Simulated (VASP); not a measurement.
# K2TaH6 (I4/mmm) in VASP: notebook, part 2 of 2

VASP 6.6.1. Earlier steps stand in the parts before.

## (4) Single point, PBE

Contents of INCAR:

```
SYSTEM = K2TaH6
PREC     = Accurate       ! precision mode
ENCUT    = 520            ! plane-wave cutoff, eV
EDIFF    = 1E-6           ! SCF threshold, eV
ISMEAR   = 0              ! smearing method
SIGMA    = 0.1            ! smearing width, eV
LREAL    = .False.        ! projectors in reciprocal space
LASPH    = .True.         ! aspherical terms in the spheres
NELM     = 100            ! most SCF steps
ALGO     = Normal         ! electronic algorithm
ISIF     = 2              ! what is computed and relaxed
LWAVE    = .False.        ! write WAVECAR
LCHARG   = .False.        ! write CHGCAR
GGA      = PE             ! functional
NBANDS   = 28             ! bands
```

Contents of KPOINTS:

```
regular mesh
0
Gamma
  4 4 4
  0 0 0
```

Contents of POSCAR:

```
K2TaH6
1.0
   -3.0707702616      3.0707702616      4.3171363656
    3.0707702616     -3.0707702616      4.3171363656
    3.0707702616      3.0707702616     -4.3171363656
K Ta H
2 1 6
Direct
    0.7500000000      0.2500000000      0.5000000000
    0.2500000000      0.7500000000      0.5000000000
    0.0000000000      0.0000000000      0.0000000000
    0.7828877556      0.7828877556      0.5657755111
    0.7828877556      0.2171122444      0.0000000000
    0.2171122444      0.2171122444      0.4342244889
    0.2171122444      0.7828877556      0.0000000000
    0.7820271668      0.7820271668      0.0000000000
    0.2179728332      0.2179728332      0.0000000000
```

Potentials or basis: VASP PAW PBE potentials, release 64 (K_sv, Ta_pv, H).

The run is started by

```console
$ cat potpaw_PBE.64/K_sv/POTCAR potpaw_PBE.64/Ta_pv/POTCAR potpaw_PBE.64/H/POTCAR > POTCAR
$ mpirun -np 1 vasp_std > vasp.out
```

OUTCAR:

```text
SYSTEM = K2TaH6
   PREC = Accurate
   ENCUT = 520
   EDIFF = 1E-6
   ISMEAR = 0
   LREAL = .False.
   LASPH = .True.
   NELM = 100
   ISIF = 2
   GGA = PE

 ion  position               nearest neighbor table
   1  0.750  0.250  0.500-
   2  0.250  0.750  0.500-
   3  0.000  0.000  0.000-   8 1.88   9 1.88   5 1.89   7 1.89   6 1.89   4 1.89
   4  0.783  0.783  0.566-   3 1.89
   5  0.783  0.217  0.000-   3 1.89
   6  0.217  0.217  0.434-   3 1.89
   7  0.217  0.783  0.000-   3 1.89
   8  0.782  0.782  0.000-   3 1.88
   9  0.218  0.218  0.000-   3 1.88

  LATTYP: Found a body centered tetragonal cell.
 ALAT       =     6.1415405232
 C/A-ratio  =     1.4058806090

  Lattice vectors:

 A1 = (  -3.0707702616,   3.0707702616,   4.3171363656)
 A2 = (   3.0707702616,  -3.0707702616,   4.3171363656)
 A3 = (   3.0707702616,   3.0707702616,  -4.3171363656)

Analysis of symmetry for initial positions (statically):
=====================================================================
 Subroutine PRICEL returns:
[... 182 lines left out ...]
  band No.  band energies     occupation
      1     -35.9836      2.00000
      2     -35.9820      2.00000
      3     -35.9819      2.00000
      4     -30.7973      2.00000
      5     -30.7853      2.00000
      6     -14.3215      2.00000
[... 392 lines left out ...]
     27       5.6482      0.00000
     28       6.6223      0.00000

------------------------ aborting loop because EDIFF is reached ----------------------------------------

  FORCE on cell =-STRESS in cart. coord.  units (eV):
  Direction    XX          YY          ZZ          XY          YZ          ZX
  --------------------------------------------------------------------------------------
  -------------------------------------------------------------------------------------
  Total       -0.0684602     -0.0684602      0.1249550      0.0000000      0.0000000      0.0000000
  in kB       -0.6735945     -0.6735945      1.2294588      0.0000000      0.0000000      0.0000000
  external PRESSURE =      -0.0392434 kB  Pullay stress =       0.0000000 kB

 VOLUME and BASIS-vectors are now :
 -----------------------------------------------------------------------------
  energy-cutoff  :      520.00
  volume of cell :      162.84
      direct lattice vectors                 reciprocal lattice vectors
    -3.070770262  3.070770262  4.317136366     0.000000000  0.162825597  0.115817514
     3.070770262 -3.070770262  4.317136366     0.162825597  0.000000000  0.115817514
     3.070770262  3.070770262 -4.317136366     0.162825597  0.162825597  0.000000000

 POSITION                                       TOTAL-FORCE (eV/Angst)
 -----------------------------------------------------------------------------------
      0.00000      3.07077      2.15857        -0.000000     -0.000000      0.000000
      3.07077      0.00000      2.15857        -0.000000     -0.000000     -0.000000
      0.00000      0.00000      0.00000        -0.000000     -0.000000      0.000000
      1.73737      1.73737      4.31714        -0.000571     -0.000571      0.000000
     -1.73737      1.73737      4.31714         0.000571     -0.000571     -0.000000
      1.33340      1.33340     -0.00000         0.000571      0.000571     -0.000000
      1.73737     -1.73737      4.31714        -0.000571      0.000571     -0.000000
      0.00000      0.00000      6.75224         0.000000      0.000000     -0.035022
      0.00000      0.00000      1.88204        -0.000000     -0.000000      0.035022
 -----------------------------------------------------------------------------------
    total drift:                                0.000000     -0.000000      0.000000

  FREE ENERGIE OF THE ION-ELECTRON SYSTEM (eV)
  ---------------------------------------------------
  free  energy   TOTEN  =       -32.8597690991 eV

  energy  without entropy=      -32.8032873359  energy(sigma->0) =      -32.83152822
```

stdout:

```text
POSCAR found type information on POSCAR K TaH
 POSCAR found :  3 types and       9 ions
 scaLAPACK will be used
 LDA part: xc-table for (Slater+PW92), standard interpolation
 POSCAR, INCAR and KPOINTS ok, starting setup
 FFT: planning ... GRIDC
 FFT: planning ... GRID_SOFT
 FFT: planning ... GRID
 WAVECAR not read
 entering main loop
```

It took 1.8 min on 1 thread of Intel Xeon 6975P-C (Granite Rapids), shared host; peak memory 0.33 GiB.

Results:

```yaml
Free_energy: -32.8598 eV
Pressure: 0.0 GPa
Largest_force: 0.035 eV/Å
Band_gap_on_the_k_mesh: zero (an odd number of electrons rules out a gap without spin polarisation)
```

Forces on the atoms (eV/Å):
```
K    0.000  0.000  0.000
K    0.000  0.000  0.000
Ta   0.000  0.000  0.000
H   -0.001 -0.001  0.000
H    0.001 -0.001  0.000
H    0.001  0.001  0.000
H   -0.001  0.001  0.000
H    0.000  0.000 -0.035
H    0.000  0.000  0.035
```

Caveat: spin-orbit coupling is left out, which moves the levels of the heavy elements; an odd number of electrons without spin polarisation forces a metal; a magnetic or distorted state may lie lower.
